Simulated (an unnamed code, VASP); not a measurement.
# One calculation of Ga, two programs

Contents of INCAR:

```
PREC     = Accurate       # precision mode
ENCUT    = 500            # plane-wave cutoff, eV
EDIFF    = 1E-6           # SCF threshold, eV
ISMEAR   = 1              # smearing method
SIGMA    = 0.05           # smearing width, eV
LREAL    = F              # projectors in reciprocal space
LASPH    = T              # aspherical terms in the spheres
NELM     = 120            # most SCF steps
ALGO     = Normal         # electronic algorithm
ISIF     = 2              # what is computed and relaxed
LWAVE    = F              # write WAVECAR
LCHARG   = F              # write CHGCAR
GGA      = CA             # functional
NBANDS   = 34             # bands
GGA_COMPAT= F
```

The input KPOINTS:

```
Automatic mesh
0
Gamma
  9 9 7
```

Contents of POSCAR:

```
Ga
1.0
    2.2615000000     -3.8305000000      0.0000000000
    2.2615000000      3.8305000000      0.0000000000
    0.0000000000      0.0000000000      4.5240000000
Ga
4
Direct
    0.3451000000      0.6549000000      0.4212104332
    0.1549000000      0.8451000000      0.9190000000
    0.6549000000      0.3451000000      0.5810000000
    0.8451000000      0.1549000000      0.0810000000
```

Input for the unnamed code:

```yaml
crystal:
  lattice:
    - [2.2615, -3.8305, 0.0]
    - [2.2615, 3.8305, 0.0]
    - [0.0, 0.0, 4.524]
  atoms:
    - { symbol: Ga, position: [0.3451, 0.6549, 0.4212104332] }
    - { symbol: Ga, position: [0.1549, 0.8451, 0.919] }
    - { symbol: Ga, position: [0.6549, 0.3451, 0.581] }
    - { symbol: Ga, position: [0.8451, 0.1549, 0.081] }
hamiltonian:
  xc: lda
kpoints:
  mp_grid: { grid: [9, 9, 7] }
scf:
  occupations: { method: methfessel_paxton, width: 0.05 }
  convergence: { dr2_threshold: 1.0e-11 }
basis:
  ecutwfc: 600
output:
  forces: true
```

Alike in both runs: task single point; functional LDA; k mesh 9 × 9 × 7; occupations methfessel-paxton of order 1, width 0.05 eV; no spin polarisation.

|  | VASP | unnamed code |
| --- | --- | --- |
| version | VASP 6.6.1 | unnamed code |
| potentials or method | VASP PAW LDA potentials, release 64 (Ga_d) | scalar-relativistic, plane waves, PAW |
| plane-wave cutoff (eV) | 500 | 600 |
| valence electrons in the cell | 52 | 52 |

|  | VASP | unnamed code | unnamed code less VASP |
| --- | --- | --- | --- |
| rms of the force components (eV/Å) | 0.091 | 0.091 | +0.0008 |

LDA's correlation is that of Perdew and Zunger in VASP and of Perdew and Wang (1992) in the unnamed code. Atom by atom the forces differ by 0.001 eV/Å (rms over components).

Time and hardware:

- unnamed code: 33 s of wall time on 2 threads of an Arm Neoverse V2, started by `dft run input.yaml --threads 2 --pin off --max-ram 6144MiB --backend cpu --events-out ev --progress --plain --runs-dir out`.

Each run was timed once on a host shared with other jobs, which can slow it. A time includes anything else that the run computed. The unnamed code was a development build. These times show the scale of the cost.
